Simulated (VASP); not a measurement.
# WSeS in VASP: single point with LDA

Aim: the single point of WSeS with LDA.

Program: VASP 6.6.1. These are calculated values, not measurements. Logs are shortened: lines on timing, memory, paths and dates and some standing lists are left out, and cuts for length are marked.

## 1. The cell of the first run

The cell holds a sheet with vacuum, 3 atoms: a = 3.186 Å, b = 3.186 Å, c = 30.200 Å, α = 90.00°, β = 90.00°, γ = 120.00°.

## 2. Single point, LDA

Contents of INCAR:

```
SYSTEM = WSeS
PREC = Accurate
ENCUT = 400
EDIFF = 1E-6
ISMEAR = 0
SIGMA = 0.03
LREAL = .FALSE.
LASPH = .TRUE.
NELM = 120
ALGO = Normal
ISIF = 2
LWAVE = .FALSE.
LCHARG = .FALSE.
LDIPOL = .TRUE.
IDIPOL = 3
DIPOL = 0.5 0.5 0.284
GGA = CA
NBANDS = 20
GGA_COMPAT = .FALSE.
NELMDL = -8
```

Contents of KPOINTS:

```
Automatic mesh
0
G
  12 12 1
  0 0 0
```

Contents of POSCAR:

```
WSeS
1.0
    3.1856145463      0.0000000000      0.0000000000
   -1.5928072732      2.7588231238      0.0000000000
    0.0000000000      0.0000000000     30.1999999990
S W Se
1 1 1
Direct
    0.6666666667      0.3333333333      0.2315418495
    0.3333333333      0.6666666667      0.2821058809
    0.6666666667      0.3333333333      0.3383390246
```

Potentials or basis: VASP PAW LDA potentials, release 64 (S, W_sv, Se).

Run with:

```bash
$ cat potpaw_LDA.64/S/POTCAR potpaw_LDA.64/W_sv/POTCAR potpaw_LDA.64/Se/POTCAR > POTCAR
$ mpirun -np 1 vasp_std > vasp.out
```

OUTCAR:

```text
SYSTEM = WSeS
   PREC = Accurate
   ENCUT = 400
   EDIFF = 1E-6
   ISMEAR = 0
   LREAL = .FALSE.
   LASPH = .TRUE.
   NELM = 120
   ISIF = 2
   GGA = CA
   NELMDL = -8

 ion  position               nearest neighbor table
   1  0.667  0.333  0.232-   2 2.39   2 2.39   2 2.39
   2  0.333  0.667  0.282-   1 2.39   1 2.39   1 2.39   3 2.50   3 2.50   3 2.50
   3  0.667  0.333  0.338-   2 2.50   2 2.50   2 2.50

  LATTYP: Found a hexagonal cell.
 ALAT       =     3.1856145463
 C/A-ratio  =     9.4801174342

  Lattice vectors:

 A1 = (   3.1856145463,   0.0000000000,   0.0000000000)
 A2 = (  -1.5928072732,   2.7588231238,   0.0000000000)
 A3 = (   0.0000000000,   0.0000000000,  30.1999999990)

Analysis of symmetry for initial positions (statically):
=====================================================================
 Subroutine PRICEL returns:
 Original cell was already a primitive cell.

 Routine SETGRP: Setting up the symmetry group for a
 hexagonal supercell.

 Subroutine GETGRP returns: Found  6 space group operations
 (whereof  6 operations were pure point group operations)
 out of a pool of 24 trial point group operations.

The static configuration has the point symmetry C_3v.

Analysis of symmetry for dynamics (positions and initial velocities):
=====================================================================
 Subroutine PRICEL returns:
 Original cell was already a primitive cell.

 Routine SETGRP: Setting up the symmetry group for a
 hexagonal supercell.

 Subroutine GETGRP returns: Found  6 space group operations
 (whereof  6 operations were pure point group operations)
 out of a pool of 24 trial point group operations.

The dynamic configuration has the point symmetry C_3v.

 Subroutine INISYM returns: Found  6 space group operations
 (whereof  6 operations are pure point group operations),
 and found     1 'primitive' translations

----------------------------------------------------------------------------------------

                                     Primitive cell

  volume of cell :     265.4141

  direct lattice vectors                    reciprocal lattice vectors
     3.185614546  0.000000000  0.000000000     0.313911173  0.181236700  0.000000000
    -1.592807273  2.758823124  0.000000000     0.000000000  0.362473401  0.000000000
     0.000000000  0.000000000 30.199999999     0.000000000  0.000000000  0.033112583

  length of vectors
     3.185614546  3.185614546 30.199999999     0.362473401  0.362473401  0.033112583

  position of ions in fractional coordinates (direct lattice)
     0.666666667  0.333333333  0.231541849
     0.333333333  0.666666667  0.282105881
     0.666666667  0.333333333  0.338339025

  ion indices of the primitive-cell ions
   primitive index   ion index
                 1           1
                 2           2
                 3           3

----------------------------------------------------------------------------------------

 KPOINTS: Automatic mesh

Automatic generation of k-mesh.
 Grid dimensions read from file:
 generate k-points for:   12   12    1

 Generating k-lattice:

  Cartesian coordinates                     Fractional coordinates (reciprocal lattice)
     0.026159264  0.015103058  0.000000000     0.083333333  0.000000000  0.000000000
     0.000000000  0.030206117  0.000000000     0.000000000  0.083333333  0.000000000
     0.000000000  0.000000000  0.033112583     0.000000000  0.000000000  1.000000000

  Length of vectors
     0.030206117  0.030206117  0.033112583

  Shift w.r.t. Gamma in fractional coordinates (k-lattice)
     0.000000000  0.000000000  0.000000000

 Subroutine IBZKPT returns following result:
 ===========================================

 Found     19 irreducible k-points:

 Following reciprocal coordinates:
            Coordinates               Weight
  0.000000  0.000000  0.000000      1.000000
  0.083333 -0.000000  0.000000      6.000000
  0.166667 -0.000000  0.000000      6.000000
  0.250000 -0.000000  0.000000      6.000000
  0.333333 -0.000000  0.000000      6.000000
  0.416667 -0.000000  0.000000      6.000000
[... 11 lines left out ...]
  0.333333  0.250000  0.000000     12.000000
  0.333333  0.333333  0.000000      2.000000
   k-points           NKPTS =     19   k-points in BZ     NKDIM =     19   number of bands    NBANDS=     20
   number of dos      NEDOS =    301   number of ions     NIONS =      3
   total plane-waves  NPLWV = 115200
   dimension x,y,z NGX =    24 NGY =   24 NGZ =  200
   dimension x,y,z NGXF=    48 NGYF=   48 NGZF=  400
   ions per type =               1   1   1
   NGX,Y,Z   is equivalent  to a cutoff of  12.52, 12.52, 11.01 a.u.
   NGXF,Y,Z  is equivalent  to a cutoff of  25.05, 25.05, 22.02 a.u.
 SYSTEM =  WSeS
   PREC   = accura    normal or accurate (medium, high low for compatibility)
   ISTART =      0    job   : 0-new  1-cont  2-samecut
   ICHARG =      2    charge: 1-file 2-atom 10-const
   ISPIN  =      1    spin polarized calculation?
   LNONCOLLINEAR =      F non collinear calculations
   LSORBIT =      F    spin-orbit coupling
   LASPH  =      T    aspherical Exc in radial PAW
   ENCUT  =  400.0 eV  29.40 Ry    5.42 a.u.   5.19  5.19 49.25*2*pi/ulx,y,z
   NELM   =    120;   NELMIN=  2; NELMDL= -8     # of ELM steps
   EDIFF  = 0.1E-05   stopping-criterion for ELM
   LREAL  =      F    real-space projection
   EDIFFG = 0.1E-04   stopping-criterion for IOM
   NSW    =      0    number of steps for IOM
   IBRION =     -1    ionic relax: 0-MD 1-quasi-New 2-CG
   NFREE  =      0    steps in history (QN), initial steepest desc. (CG)
   ISIF   =      2    stress and relaxation
   ISYM   =      2    0-nonsym 1-usesym 2-fastsym
   POTIM  = 0.5000    time-step for ionic-motion
   TEBEG  =    0.0;   TEEND  =   0.0 temperature during run
   PSTRESS=    0.0 pullay stress
   NELECT =      26.0000    total number of electrons
   NUPDOWN=      -1.0000    fix difference up-down
   EMIN   =  10.00;   EMAX   =-10.00  energy-range for DOS
   EFERMI =   0.00;   METHOD = LEGACY
   ISMEAR =     0;   SIGMA  =   0.03  broadening in eV -4-tet -1-fermi 0-gaus
   EFERMI_NEDOS =   21; number of points for ismear=-14 and -15
   IALGO  =     38    algorithm
   IMIX   =      4    mixing-type and parameters
     AMIX     =   0.40;   BMIX     =  1.00
     AMIX_MAG =   1.60;   BMIX_MAG =  1.00
  volume/ion in A,a.u.               =      88.47       597.03
  Fermi-wavevector in a.u.,A,eV,Ry     =   0.754671  1.426122  7.748913  0.569529
  Thomas-Fermi vector in A             =   1.852392
   LORBIT       =      0    0 simple, 1 ext, 2 COOP (PROOUT), +10 PAW based schemes
   GGA     = CA    functional components
   LHFCALC =     F    Hartree Fock is set to
   AEXX    =    0.0000 exact exchange contribution
   IVDW    =     0    specifies the selected vdW correction
   LEPSILON=     F    determine dielectric tensor
   LRPA    =     F    only Hartree local field effects (RPA)
 non-spin polarized calculation
 Gauss-broadening in eV      SIGMA  =   0.03
  energy-cutoff  :      400.00
  volume of cell :      265.41
 maximum number of plane-waves:      4859
 NGX is ok and might be reduce to    24

 number of electron      25.9999999 magnetization

 dipolmoment           0.000000      0.000000     -0.032749 electrons x Angstroem

 Free energy of the ion-electron system (eV)
  ---------------------------------------------------
  ext. energy  EPLUGINS =         0.00000000
  ---------------------------------------------------
  free energy    TOTEN  =       -25.10998379 eV

  energy without entropy =      -25.10998379  energy(sigma->0) =      -25.10998379

 E-fermi :  -2.8089     XC(G=0):  -2.7162

 val. band max:       -3.1243460909   @ k =   0.3333   0.3333   0.0000
 cond. band min:      -1.2890500218   @ k =   0.1667   0.1667   0.0000
 fundamental gap:      1.8352960691
 Fermi energy:        -2.8088849405

 k-point     1 :       0.0000    0.0000    0.0000
  band No.  band energies     occupation
      1     -76.5523      2.00000
      2     -41.1115      2.00000
      3     -40.9087      2.00000
      4     -40.9087      2.00000
      5     -18.0984      2.00000
      6     -16.4641      2.00000
[... 12 lines left out ...]
     19       2.2696      0.00000
     20       2.4484      0.00000

 k-point     2 :       0.0833   -0.0000    0.0000
  band No.  band energies     occupation
      1     -76.5511      2.00000
      2     -41.1072      2.00000
      3     -40.9320      2.00000
      4     -40.9141      2.00000
      5     -17.9812      2.00000
      6     -16.4120      2.00000
[... 12 lines left out ...]
     19       2.5047      0.00000
     20       2.5996      0.00000

 k-point     3 :       0.1667   -0.0000    0.0000
  band No.  band energies     occupation
      1     -76.5479      2.00000
      2     -41.0953      2.00000
      3     -40.9953      2.00000
      4     -40.9288      2.00000
      5     -17.6456      2.00000
      6     -16.2639      2.00000
[... 12 lines left out ...]
     19       2.9487      0.00000
     20       3.0135      0.00000

 k-point     4 :       0.2500   -0.0000    0.0000
  band No.  band energies     occupation
      1     -76.5436      2.00000
      2     -41.0808      2.00000
      3     -41.0787      2.00000
      4     -40.9489      2.00000
      5     -17.1414      2.00000
      6     -16.0450      2.00000
[... 12 lines left out ...]
     19       3.5395      0.00000
     20       3.6477      0.00000

 k-point     5 :       0.3333   -0.0000    0.0000
  band No.  band energies     occupation
      1     -76.5393      2.00000
      2     -41.1645      2.00000
      3     -41.0627      2.00000
      4     -40.9688      2.00000
      5     -16.5612      2.00000
      6     -15.8010      2.00000
[... 12 lines left out ...]
     19       3.8581      0.00000
     20       4.2101      0.00000

 k-point     6 :       0.4167   -0.0000    0.0000
  band No.  band energies     occupation
      1     -76.5361      2.00000
      2     -41.2253      2.00000
      3     -41.0507      2.00000
      4     -40.9834      2.00000
      5     -16.0638      2.00000
      6     -15.5975      2.00000
[... 12 lines left out ...]
     19       4.0914      0.00000
     20       4.3686      0.00000

 k-point     7 :       0.5000   -0.0000    0.0000
  band No.  band energies     occupation
      1     -76.5350      2.00000
      2     -41.2473      2.00000
      3     -41.0463      2.00000
      4     -40.9887      2.00000
      5     -15.8621      2.00000
      6     -15.5126      2.00000
[... 12 lines left out ...]
     19       4.3245      0.00000
     20       4.5401      0.00000
[... 162 lines left out ...]
 k-point    15 :       0.3333    0.1667    0.0000
  band No.  band energies     occupation
      1     -76.5350      2.00000
      2     -41.2051      2.00000
      3     -41.0463      2.00000
      4     -41.0325      2.00000
      5     -15.8910      2.00000
      6     -15.5008      2.00000
[... 12 lines left out ...]
     19       4.7819      0.00000
     20       5.3332      0.00000

 k-point    16 :       0.4167    0.1667    0.0000
  band No.  band energies     occupation
      1     -76.5340      2.00000
      2     -41.2198      2.00000
      3     -41.0425      2.00000
      4     -41.0417      2.00000
      5     -15.7160      2.00000
      6     -15.4181      2.00000
[... 12 lines left out ...]
     19       5.3070      0.00000
     20       5.7657      0.00000

 k-point    17 :       0.2500    0.2500    0.0000
  band No.  band energies     occupation
      1     -76.5350      2.00000
      2     -41.1851      2.00000
      3     -41.0531      2.00000
      4     -41.0463      2.00000
      5     -15.9006      2.00000
      6     -15.4968      2.00000
[... 12 lines left out ...]
     19       4.8169      0.00000
     20       5.1235      0.00000

 k-point    18 :       0.3333    0.2500    0.0000
  band No.  band energies     occupation
      1     -76.5334      2.00000
      2     -41.1891      2.00000
      3     -41.0871      2.00000
      4     -41.0403      2.00000
      5     -15.6320      2.00000
      6     -15.3601      2.00000
[... 12 lines left out ...]
     19       4.5100      0.00000
     20       5.7519      0.00000

 k-point    19 :       0.3333    0.3333    0.0000
  band No.  band energies     occupation
      1     -76.5328      2.00000
      2     -41.1625      2.00000
      3     -41.1280      2.00000
      4     -41.0381      2.00000
      5     -15.5382      2.00000
      6     -15.3008      2.00000
[... 12 lines left out ...]
     19       3.8612      0.00000
     20       6.0040      0.00000

------------------------ aborting loop because EDIFF is reached ----------------------------------------

 vacuum level on the upper side and lower side of the slab       (xc-potential included)        -0.338         0.323

  FORCE on cell =-STRESS in cart. coord.  units (eV):
  Direction    XX          YY          ZZ          XY          YZ          ZX
  --------------------------------------------------------------------------------------
  -------------------------------------------------------------------------------------
  Total        0.1888472      0.1888472      0.2295720     -0.0000000      0.0000000      0.0000000
  in kB        1.1399796      1.1399796      1.3858156     -0.0000000      0.0000000      0.0000000
  external PRESSURE =       1.2219250 kB  Pullay stress =       0.0000000 kB

 VOLUME and BASIS-vectors are now :
 -----------------------------------------------------------------------------
  energy-cutoff  :      400.00
  volume of cell :      265.41
      direct lattice vectors                 reciprocal lattice vectors
     3.185614546  0.000000000  0.000000000     0.313911173  0.181236700  0.000000000
    -1.592807273  2.758823124  0.000000000     0.000000000  0.362473401  0.000000000
     0.000000000  0.000000000 30.199999999     0.000000000  0.000000000  0.033112583

 POSITION                                       TOTAL-FORCE (eV/Angst)
 -----------------------------------------------------------------------------------
      1.59281      0.91961      6.99256         0.000000      0.000000     -0.047807
     -0.00000      1.83922      8.51960        -0.000000     -0.000000     -0.059776
      1.59281      0.91961     10.21784         0.000000     -0.000000      0.107583
 -----------------------------------------------------------------------------------
    total drift:                               -0.000000      0.000000     -0.000258

  FREE ENERGIE OF THE ION-ELECTRON SYSTEM (eV)
  ---------------------------------------------------
  free  energy   TOTEN  =       -25.1099837930 eV

  energy  without entropy=      -25.1099837930  energy(sigma->0) =      -25.10998379

 vacuum level on the upper side and lower side of the slab         2.210         2.885
```

Wall time 3 min (1 thread of Intel Xeon (Emerald Rapids), shared host); peak memory 0.3 GiB.

Results:

```yaml
Free_energy: -25.1100 eV
Largest_force: 0.108 eV/Å
Band_gap_on_the_k_mesh: 1.84 eV (least direct gap 1.89 eV)
```

Forces in eV/Å, atoms in the order of the input:
```
S    0.000  0.000 -0.048
W    0.000  0.000 -0.060
Se   0.000  0.000  0.108
```

Caveat: spin-orbit coupling is left out, which moves the levels of the heavy elements.
